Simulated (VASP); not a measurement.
# BP (P6_3/mmc) in VASP: relaxation of cell and atoms with PBE

Aim: the relaxation of cell and atoms of BP with PBE.

All numbers are computed with VASP 6.6.1; they aren't measurements. Logs are shortened: lines on timing, memory, paths and dates and some standing lists are left out, and cuts for length are marked.

## (1) The cell of the first run

Symmetry: P6_3/mmc, No. 194, hexagonal system. Conventional cell: a = 2.886 Å, b = 2.886 Å, c = 7.665 Å, α = 90.00°, β = 90.00°, γ = 120.00°. B (site symmetry -6m2) has 3 P at 1.67 Å within 2.2 Å. P (site symmetry -6m2) has 3 B at 1.67 Å within 2.2 Å.

The cell was generated, and may not be a known phase.

## (2) Relaxation of cell and atoms, PBE

File INCAR:

```
PREC     = Accurate       # precision mode
ENCUT    = 1230           # plane-wave cutoff, eV
EDIFF    = 1E-7           # SCF threshold, eV
ISMEAR   = 0              # smearing method
SIGMA    = 0.1            # smearing width, eV
LREAL    = F              # projectors in reciprocal space
LASPH    = T              # aspherical terms in the spheres
NELM     = 120            # most SCF steps
ALGO     = Normal         # electronic algorithm
ISIF     = 3              # what is computed and relaxed
LWAVE    = F              # write WAVECAR
LCHARG   = F              # write CHGCAR
GGA      = PE             # functional
IBRION   = 2              # ionic algorithm
NSW      = 90             # ionic steps
EDIFFG   = -0.04          # ionic threshold
GGA_COMPAT= F            
NELMIN   = 4
```

File KPOINTS:

```
Automatic mesh
0
Gamma
  6 6 2
```

File POSCAR:

```
BP
1.0
    2.8858941900      0.0000000000      0.0000000000
   -1.4429470900      2.4992576800      0.0000000000
    0.0000000000      0.0000000000      7.6653677800
B P
2 2
Direct
    0.3333333300      0.6666666700      0.2500000000
    0.6666666700      0.3333333300      0.7500000000
    0.3333333300      0.6666666700      0.7500000000
    0.6666666700      0.3333333300      0.2500000000
```

Potentials or basis: VASP PAW PBE potentials, release 64 (B_h, P).

Started as:

```sh
$ cat potpaw_PBE.64/B_h/POTCAR potpaw_PBE.64/P/POTCAR > POTCAR
$ mpirun -np 1 vasp_std > vasp.out
```

OUTCAR:

```text
PREC = Accurate
   ENCUT = 1230
   EDIFF = 1E-7
   ISMEAR = 0
   LREAL = F
   LASPH = T
   NELM = 120
   ISIF = 3
   GGA = PE
   IBRION = 2
   NSW = 90
   EDIFFG = -0.04
   NELMIN = 4

 ion  position               nearest neighbor table
   1  0.333  0.667  0.250-   4 1.67   4 1.67   4 1.67
   2  0.667  0.333  0.750-   3 1.67   3 1.67   3 1.67
   3  0.333  0.667  0.750-   2 1.67   2 1.67   2 1.67
   4  0.667  0.333  0.250-   1 1.67   1 1.67   1 1.67

  LATTYP: Found a hexagonal cell.
 ALAT       =     2.8858941900
 C/A-ratio  =     2.6561499748

  Lattice vectors:

 A1 = (   2.8858941900,   0.0000000000,   0.0000000000)
 A2 = (  -1.4429470900,   2.4992576800,   0.0000000000)
 A3 = (   0.0000000000,   0.0000000000,   7.6653677800)

Analysis of symmetry for initial positions (statically):
=====================================================================
 Subroutine PRICEL returns:
 Original cell was already a primitive cell.

 Routine SETGRP: Setting up the symmetry group for a
 hexagonal supercell.

 Subroutine GETGRP returns: Found 24 space group operations
 (whereof 12 operations were pure point group operations)
 out of a pool of 24 trial point group operations.

The static configuration has the point symmetry D_3d.
 The point group associated with its full space group is D_6h.

Analysis of symmetry for dynamics (positions and initial velocities):
=====================================================================
 Subroutine PRICEL returns:
 Original cell was already a primitive cell.

 Routine SETGRP: Setting up the symmetry group for a
 hexagonal supercell.

 Subroutine GETGRP returns: Found 24 space group operations
 (whereof 12 operations were pure point group operations)
 out of a pool of 24 trial point group operations.

The dynamic configuration has the point symmetry D_3d.
 The point group associated with its full space group is D_6h.

 Subroutine INISYM returns: Found 24 space group operations
 (whereof 12 operations are pure point group operations),
 and found     1 'primitive' translations

----------------------------------------------------------------------------------------

                                     Primitive cell

  volume of cell :      55.2872

  direct lattice vectors                    reciprocal lattice vectors
     2.885894190  0.000000000  0.000000000     0.346513051  0.200059403  0.000000000
    -1.442947090  2.499257680  0.000000000     0.000000000  0.400118806  0.000000000
     0.000000000  0.000000000  7.665367780     0.000000000  0.000000000  0.130456885

  length of vectors
     2.885894190  2.885894186  7.665367780     0.400118806  0.400118806  0.130456885

  position of ions in fractional coordinates (direct lattice)
     0.333333330  0.666666670  0.250000000
     0.666666670  0.333333330  0.750000000
     0.333333330  0.666666670  0.750000000
     0.666666670  0.333333330  0.250000000

  ion indices of the primitive-cell ions
   primitive index   ion index
                 1           1
                 2           2
                 3           3
                 4           4

----------------------------------------------------------------------------------------

 KPOINTS: Automatic mesh

Automatic generation of k-mesh.
 Grid dimensions read from file:
 generate k-points for:    6    6    2

 Generating k-lattice:

  Cartesian coordinates                     Fractional coordinates (reciprocal lattice)
     0.057752175  0.033343234  0.000000000     0.166666667  0.000000000  0.000000000
     0.000000000  0.066686468  0.000000000     0.000000000  0.166666667  0.000000000
     0.000000000  0.000000000  0.065228442     0.000000000  0.000000000  0.500000000

  Length of vectors
     0.066686468  0.066686468  0.065228442

  Shift w.r.t. Gamma in fractional coordinates (k-lattice)
     0.000000000  0.000000000  0.000000000

 Subroutine IBZKPT returns following result:
 ===========================================

 Found     14 irreducible k-points:

 Following reciprocal coordinates:
            Coordinates               Weight
  0.000000  0.000000  0.000000      1.000000
  0.166667  0.000000  0.000000      6.000000
  0.333333  0.000000  0.000000      6.000000
  0.500000  0.000000  0.000000      3.000000
  0.166667  0.166667  0.000000      6.000000
  0.333333  0.166667  0.000000     12.000000
  0.333333  0.333333  0.000000      2.000000
  0.000000  0.000000  0.500000      1.000000
  0.166667  0.000000  0.500000      6.000000
  0.333333  0.000000  0.500000      6.000000
  0.500000  0.000000  0.500000      3.000000
  0.166667  0.166667  0.500000      6.000000
  0.333333  0.166667  0.500000     12.000000
  0.333333  0.333333  0.500000      2.000000
   k-points           NKPTS =     14   k-points in BZ     NKDIM =     14   number of bands    NBANDS=     12
   number of dos      NEDOS =    301   number of ions     NIONS =      4
   total plane-waves  NPLWV = 116640
   dimension x,y,z NGX =    36 NGY =   36 NGZ =   90
   dimension x,y,z NGXF=    72 NGYF=   72 NGZF=  180
   ions per type =               2   2
   NGX,Y,Z   is equivalent  to a cutoff of  20.74, 20.74, 19.52 a.u.
   NGXF,Y,Z  is equivalent  to a cutoff of  41.48, 41.48, 39.04 a.u.
 SYSTEM =  unknown system
   PREC   = accura    normal or accurate (medium, high low for compatibility)
   ISTART =      0    job   : 0-new  1-cont  2-samecut
   ICHARG =      2    charge: 1-file 2-atom 10-const
   ISPIN  =      1    spin polarized calculation?
   LNONCOLLINEAR =      F non collinear calculations
   LSORBIT =      F    spin-orbit coupling
   LASPH  =      T    aspherical Exc in radial PAW
   ENCUT  = 1230.0 eV  90.40 Ry    9.51 a.u.   8.25  8.25 21.92*2*pi/ulx,y,z
   NELM   =    120;   NELMIN=  4; NELMDL= -5     # of ELM steps
   EDIFF  = 0.1E-06   stopping-criterion for ELM
   LREAL  =      F    real-space projection
   EDIFFG = -.4E-01   stopping-criterion for IOM
   NSW    =     90    number of steps for IOM
   IBRION =      2    ionic relax: 0-MD 1-quasi-New 2-CG
   NFREE  =      1    steps in history (QN), initial steepest desc. (CG)
   ISIF   =      3    stress and relaxation
   ISYM   =      2    0-nonsym 1-usesym 2-fastsym
   POTIM  = 0.5000    time-step for ionic-motion
   TEBEG  =    0.0;   TEEND  =   0.0 temperature during run
   PSTRESS=    0.0 pullay stress
   NELECT =      16.0000    total number of electrons
   NUPDOWN=      -1.0000    fix difference up-down
   EMIN   =  10.00;   EMAX   =-10.00  energy-range for DOS
   EFERMI =   0.00;   METHOD = LEGACY
   ISMEAR =     0;   SIGMA  =   0.10  broadening in eV -4-tet -1-fermi 0-gaus
   EFERMI_NEDOS =   21; number of points for ismear=-14 and -15
   IALGO  =     38    algorithm
   IMIX   =      4    mixing-type and parameters
     AMIX     =   0.40;   BMIX     =  1.00
     AMIX_MAG =   1.60;   BMIX_MAG =  1.00
  volume/ion in A,a.u.               =      13.82        93.27
  Fermi-wavevector in a.u.,A,eV,Ry     =   1.082863  2.046314 15.954074  1.172591
  Thomas-Fermi vector in A             =   2.218915
   LORBIT       =      0    0 simple, 1 ext, 2 COOP (PROOUT), +10 PAW based schemes
   GGA     = PE    functional components
   LHFCALC =     F    Hartree Fock is set to
   AEXX    =    0.0000 exact exchange contribution
   IVDW    =     0    specifies the selected vdW correction
   LEPSILON=     F    determine dielectric tensor
   LRPA    =     F    only Hartree local field effects (RPA)
 conjugate gradient relaxation of ions
 non-spin polarized calculation
 Gauss-broadening in eV      SIGMA  =   0.10
  energy-cutoff  :     1230.00
  volume of cell :       55.29
 maximum number of plane-waves:      5454
 NGX is ok and might be reduce to    36

--------------------------------------- Ionic step        1  -------------------------------------------

 number of electron      16.0000000 magnetization

 Free energy of the ion-electron system (eV)
  ---------------------------------------------------
  ext. energy  EPLUGINS =         0.00000000
  ---------------------------------------------------
  free energy    TOTEN  =       -21.43377381 eV

  energy without entropy =      -21.43257242  energy(sigma->0) =      -21.43317311

 E-fermi :   5.6802     XC(G=0):  -9.5469

 val. band max:        5.5524876966   @ k =   0.3333   0.3333   0.5000
 cond. band min:       5.7986588276   @ k =   0.5000   0.0000   0.0000
 fundamental gap:      0.2461711310
 Fermi energy:         5.6801507774

 k-point     1 :       0.0000    0.0000    0.0000
  band No.  band energies     occupation
      1     -10.1219      2.00000
      2      -9.8701      2.00000
      3      -1.0510      2.00000
      4       0.7974      2.00000
      5       4.0860      2.00000
      6       4.0860      2.00000
      7       4.1331      2.00000
      8       4.1331      2.00000
      9       8.1803      0.00000
     10      11.1950      0.00000
     11      11.1966      0.00000
     12      11.2987      0.00000
[... 494 lines left out ...]
  energy  without entropy=      -24.3230164796  energy(sigma->0) =      -24.32301648

--------------------------------------- Ionic step        9  -------------------------------------------

 number of electron      16.0000000 magnetization

 Free energy of the ion-electron system (eV)
  ---------------------------------------------------
  ext. energy  EPLUGINS =         0.00000000
  ---------------------------------------------------
  free energy    TOTEN  =       -24.33299900 eV

  energy without entropy =      -24.33299900  energy(sigma->0) =      -24.33299900

 E-fermi :   2.3552     XC(G=0):  -7.6681

 val. band max:        1.9053247177   @ k =   0.3333   0.3333   0.5000
 cond. band min:       2.8001888442   @ k =   0.3333   0.3333   0.5000
 fundamental gap:      0.8948641265
 Fermi energy:         2.3552071738

 k-point     1 :       0.0000    0.0000    0.0000
  band No.  band energies     occupation
      1     -11.7740      2.00000
      2     -11.7327      2.00000
      3      -2.4998      2.00000
      4      -1.9185      2.00000
      5       0.2534      2.00000
      6       0.2534      2.00000
      7       0.2612      2.00000
      8       0.2612      2.00000
      9       5.1779      0.00000
     10       6.5593      0.00000
     11       6.5593      0.00000
     12       6.5809      0.00000
[... 224 lines left out ...]
  FREE ENERGIE OF THE ION-ELECTRON SYSTEM (eV)
  ---------------------------------------------------
  free  energy   TOTEN  =       -24.3329989991 eV

  energy  without entropy=      -24.3329989991  energy(sigma->0) =      -24.33299900

 reached required accuracy - stopping structural energy minimisation
```

Run time: 13 min. Hardware: 1 thread of AMD EPYC, shared host; peak memory 0.32 GiB.

Results:

```
Free energy                           : -24.3330 eV
Relaxed volume                        : 21.35 Å³/atom
Relaxed cell                          : a = 3.215 Å, b = 3.215 Å, c = 9.541 Å, α = 90.00°, β = 90.00°, γ = 120.00°
Space group after relaxing (to 0.1 Å) : P6_3/mmc (No. 194)
Pressure after relaxing               : -0.1 GPa
Band gap on the k mesh                : 0.89 eV
```

Stress tensor (GPa, compression positive):
```
-0.21  0.00  0.00
 0.00 -0.21  0.00
 0.00  0.00 -0.02
```

Final structure:
```yaml
crystal:
  lattice:
    - [3.21517, 0.00000, 0.00000]
    - [-1.60759, 2.78442, 0.00000]
    - [0.00000, 0.00000, 9.54105]
  atoms:
    - { symbol: B, position: [0.33333, 0.66667, 0.25000] }
    - { symbol: B, position: [0.66667, 0.33333, 0.75000] }
    - { symbol: P, position: [0.33333, 0.66667, 0.75000] }
    - { symbol: P, position: [0.66667, 0.33333, 0.25000] }
```

Caveat: the volume moved by over 15 % at a fixed basis, so the end points are rough; this functional lacks dispersion, which binds layers or chains, so the pressure and a relaxed spacing across them are unreliable. A k mesh can miss the band edges.
